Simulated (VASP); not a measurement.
Write the native input for VASP 6.6.1 that does the following.

```
Task                   : single point
Functional             : PBE
Dispersion             : D3(BJ)
Potentials or basis    : VASP PAW PBE potentials, release 64 (C, Si)
Cutoff                 : 520 eV
k mesh                 : 6 × 8 × 1
Occupations            : gaussian, width 0.05 eV
Spin                   : collinear spin
Starting moments       : [0.0, 0.0, 0.0, 0.0, 0.0, 0.0, 0.0, 0.0, 0.0, 0.0, 0.0, 0.0, 2.0] μB
Dipole correction      : yes
Further INCAR settings : ALGO = Normal; EDIFF = 1e-07; NBANDS = 42
```

The structure of SiC12 lies in POSCAR:

```
SiC12
1.0
    4.9311586499      0.0000000000      0.0000000000
   -1.2327896625      3.3947778379      0.0000000000
    0.0000000000      0.0000000000     22.3359273566
C Si
12 1
Direct
    0.2500000000      0.0000000000      0.1790836770
    0.7500000000      0.0000000000      0.1790836770
    0.0000000000      0.0000000000      0.2109204464
    0.5000000000      0.0000000000      0.2109204464
    0.0000000000      0.0000000000      0.2746309355
    0.5000000000      0.0000000000      0.2746309355
    0.2500000000      0.0000000000      0.3057016522
    0.7500000000      0.0000000000      0.3057016522
    0.2500000000      0.0000000000      0.3723849422
    0.7500000000      0.0000000000      0.3723849422
    0.0000000000      0.0000000000      0.4000696821
    0.5000000000      0.0000000000      0.4000696821
    0.0000000000      0.1250000000      0.5254282560
```

One way to write it, as run:

INCAR

```
PREC = Accurate
ENCUT = 520
EDIFF = 1E-7
ISMEAR = 0
SIGMA = 0.05
LREAL = False
LASPH = True
NELM = 150
ALGO = Normal
ISIF = 2
LWAVE = False
LCHARG = False
ISPIN = 2
MAGMOM = 0 0 0 0 0 0 0 0 0 0 0 0 2
LORBIT = 11
LDIPOL = True
IDIPOL = 3
DIPOL = 0.5 0.5 0.309
GGA = PE
IVDW = 12
NBANDS = 42
KPAR = 4
```

KPOINTS

```
regular mesh
0
Gamma
  6 8 1
```

Potentials or basis: VASP PAW PBE potentials, release 64 (C, Si).

The run is started by

```console
$ cat potpaw_PBE.64/C/POTCAR potpaw_PBE.64/Si/POTCAR > POTCAR
$ mpirun -np 4 vasp_std > vasp.out
```

It gave:

```yaml
Largest_force: 3.513 eV/Å
Net_moment: -1.37 μB per cell
Site_moments: C -0.03, -0.50, -0.01, -0.02, -0.00, -0.29 (each value once); Si +0.07 μB
Valence_electrons_inside_the_program's_atomic_spheres: C 2.44, 2.42, 2.64, 2.66, 2.62, 2.61, 2.51 (each value once); Si 1.43
Dispersion_energy_per_atom: -0.130 eV
```

Caveat: a moment this small can come from the mesh or the smearing.

Run time: 31 min on 4 MPI ranks on Oxide Virtual Turin-like Processor, with other jobs on the host, peak memory 0.98 GiB a rank.
